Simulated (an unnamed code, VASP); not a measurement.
Al in VASP and in the unnamed code

```
Al
1.0
     3.23502    3.23502   -6.47004
     6.47004   -3.23502   -3.23502
    -3.23502   -3.23502   -6.47004
Al
23
Cartesian
  1.8234 -5.1794 -8.0061
  3.0768 -3.0768 -9.7051
  5.1794 -1.8234 -11.4040
  -1.4769 -1.4769 -7.9059
  1.2906 -1.4117 -11.2412
  0.1582 -3.3932 -6.4700
  1.4117 -1.2906 -8.1690
  3.3320 -0.1575 -9.9781
  3.0775 -3.1380 -6.7431
  4.8005 -1.4149 -7.9622
  6.7254 -0.2553 -9.7051
  4.7119 -4.9932 -8.2692
  0.1359 0.1359 -6.0635
  1.4375 1.4375 -8.5950
  1.8201 -1.6696 -4.7272
  2.9797 0.2553 -6.4700
  4.9046 1.4149 -8.2129
  4.6499 -1.5655 -4.9779
  6.3730 0.1575 -6.1970
  0.0000 0.0000 -3.2350
  1.7975 1.7975 -4.3451
  3.3926 -0.0970 -2.9620
  -0.1359 -0.1359 -0.4066
```

Change from the starting cell: Al vacancy after atom 5 has jumped, atoms relaxed.

Alike in both runs: functional PBE; k mesh 4 × 4 × 4; occupations gaussian, width 0.1 eV; no spin polarisation.

The unnamed code relaxed the structure, and its values are those at the end. VASP's run is a single point on that final structure, the one shown.

|  | VASP | unnamed code |
| --- | --- | --- |
| version | VASP 6.6.1 | unnamed code |
| potentials or method | VASP PAW PBE potentials, release 64 (Al) | scalar-relativistic, plane waves, PAW |
| plane-wave cutoff (eV) | 520 | 420 |
| valence electrons in the cell | 69 | 69 |

```tsv
	VASP	unnamed code	unnamed code less VASP
gap on the k mesh at the Fermi level (eV)	none	none	-
pressure (GPa)	-2.0	-2.0	+0.03
rms of the force components (eV/Å)	0.007	0.007	-0.0004
```

A gap of «none» marks a metal or a gap that the smearing closes. With one functional, cell and mesh, what is left measures potentials, basis and numerics. The unnamed code's warnings: stress scf threshold loose.

Time and hardware:

|  | VASP | unnamed code |
| --- | --- | --- |
| wall time | not given | 73 s |
| run on | 1 core | 4 threads |
| processor | Intel Xeon 6975P-C (Granite Rapids) | Arm Neoverse V1 |
| launch command | `mpirun -np 1 vasp_std > vasp.out` | `dft run input.yaml --threads 4 --pin off --max-ram 9216MiB --backend cpu --events-out ev --progress --plain --runs-dir out` |

Each time is that of a single run on a host shared with other jobs, which can slow it. The unnamed code's time covers its whole relaxation, of 6 steps. The unnamed code was a development build. These times show the scale of the cost.
